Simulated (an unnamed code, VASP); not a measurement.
## BeCr in VASP and in the unnamed code

File INCAR:

```
PREC = Accurate ; ENCUT = 600
EDIFF = 1E-6 ; ISMEAR = -1
SIGMA = 0.15 ; LREAL = False
LASPH = True ; NELM = 200
ALGO = Normal ; ISIF = 2
LWAVE = False ; LCHARG = True
ISPIN = 2 ; MAGMOM = 1 0
LORBIT = 11 ; LMAXMIX = 4
GGA = PE ; LELF = True
LVHAR = True ; NBANDS = 18
GGA_COMPAT = False
```

File KPOINTS:

```
Automatic mesh
0
Gamma
  3 3 3
```

Contents of POSCAR:

```
BeCr
1.0
   -2.4715160000      0.0792610000      2.3116940000
   -0.0548930000      2.4245340000      2.3360630000
   -2.5227410000      2.4513910000      0.0280360000
Cr Be
1 1
Direct
    0.6266740000      0.6209860000      0.0160290000
    0.8612790000      0.9118170000      0.2365670000
```

Input for the unnamed code:

```yaml
crystal:
  lattice:
  - [-2.471516, 0.079261, 2.311694]
  - [-0.054893, 2.424534, 2.336063]
  - [-2.522741, 2.451391, 0.028036]
  atoms:
  - symbol: Cr
    position: [0.626674, 0.620986, 0.016029]
    spin: 1.0
  - symbol: Be
    position: [0.861279, 0.911817, 0.236567]
    spin: 0.0
kpoints:
  mp_grid:
    grid: [3, 3, 3]
    shift: [0.0, 0.0, 0.0]
hamiltonian:
  xc: pbe
  dispersion: none
  pseudopotentials:
    kind: all_electron
    lapw: {}
magnetization: {spin_polarized: true}
scf:
  occupations: {method: fermi_dirac, width: 0.15 eV}
output: {forces: true, stress: true}
```

Alike in both runs: task single point; functional PBE; k mesh 3 × 3 × 3; collinear spin.

```csv
,VASP,unnamed code
version,VASP 6.6.1,unnamed-code development build
potentials or method,"VASP PAW PBE potentials, release 64 (Cr_pv, Be), cutoff 600 eV","all-electron full-potential LAPW, scalar-relativistic"
occupations,"fermi-dirac, width 0.15 eV",fermi-dirac
```

```csv
,VASP,unnamed code,unnamed code less VASP
pressure (GPa),4.4,15.7,+11.35
"traceless stress, the component that is largest in VASP (GPa)",8.96,10.32,+1.361
rms of the force components (eV/Å),0.844,0.821,-0.0222
net moment per atom (μB),0.00,1.39,+1.391
size of the moment on the site where the two differ most (μB),0.00,2.47,+2.473
```

The net moments are unlike, so the other rows may belong to different states. Site moments also hang on the region over which each program counts them. Atom by atom the forces differ by 0.079 eV/Å (rms over components). The unnamed code ran all-electron here, and VASP with PAW potentials.

The k mesh is coarse, so the values compare programs but aren't converged.
